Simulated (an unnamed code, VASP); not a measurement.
# Pb in VASP and in the unnamed code

INCAR

```
SYSTEM = Pb
  PREC = Accurate
  ENCUT = 520
  EDIFF = 1E-6
  ISMEAR = 0
  SIGMA = 0.15
  LREAL = .False.
  LASPH = .True.
  NELM = 80
  ALGO = Fast
  ISIF = 2
  LWAVE = .False.
  LCHARG = .False.
  GGA = PS
  NBANDS = 13
```

Contents of KPOINTS:

```
regular mesh
0
Gamma
  16 16 16
  0 0 0
```

File POSCAR:

```
Pb
1.0
    0.0000000000      2.6179880000      2.4698000000
    2.3216120000      0.0000000000      2.4698000000
    2.3216120000      2.6179880000      0.0000000000
Pb
1
Direct
    0.0000000000      0.0000000000      0.0000000000
```

Input for the unnamed code:

```yaml
crystal:
  lattice:
    - [0.0, 2.617988, 2.4698]
    - [2.321612, 0.0, 2.4698]
    - [2.321612, 2.617988, 0.0]
  atoms:
    - { symbol: Pb, position: [0.0, 0.0, 0.0] }
basis:
  ecutwfc: 420
kpoints:
  mp_grid: { grid: [16, 16, 16] }
hamiltonian:
  xc: pbesol
scf:
  occupations: { method: gaussian, width: 0.15 }
output:
  forces: true
  stress: true
  eigenvalues: true
```

Change from the starting cell: strain -0.0600 x Voigt [1, -1, 0, 0, 0, 0], atoms carried along.

Alike in both runs: task single point; functional PBEsol; k mesh 16 × 16 × 16; occupations gaussian, width 0.15 eV; no spin polarisation.

|  | VASP | unnamed code |
| --- | --- | --- |
| version | VASP 6.6.1 | unnamed code |
| potentials or method | VASP PAW PBE potentials, release 64 (Pb_d) | scalar-relativistic, plane waves, PAW |
| plane-wave cutoff (eV) | 520 | 420 |
| valence electrons in the cell | 14 | 14 |

|  | VASP | unnamed code | unnamed code less VASP |
| --- | --- | --- | --- |
| gap on the k mesh at the Fermi level (eV) | none | none | - |
| pressure (GPa) | 0.0 | 0.0 | +0.02 |
| traceless stress, the component that is largest in VASP (GPa) | -0.79 | -0.80 | -0.005 |

VASP's potentials were made for PBE, not for PBEsol. A gap of «none» marks a metal or a gap that the smearing closes.

Neither program's run includes spin-orbit coupling.

How long it took:

- unnamed code: 11 s of wall time on 1 thread of an Arm Neoverse V1, started by `dft run input.yaml --threads 1 --pin off --max-ram 2560MiB --backend cpu --events-out ev --progress --plain --runs-dir out`.

Each run was timed once on a host shared with other jobs, which can slow it. A run may also have computed things that aren't shown. The unnamed code was a development build.
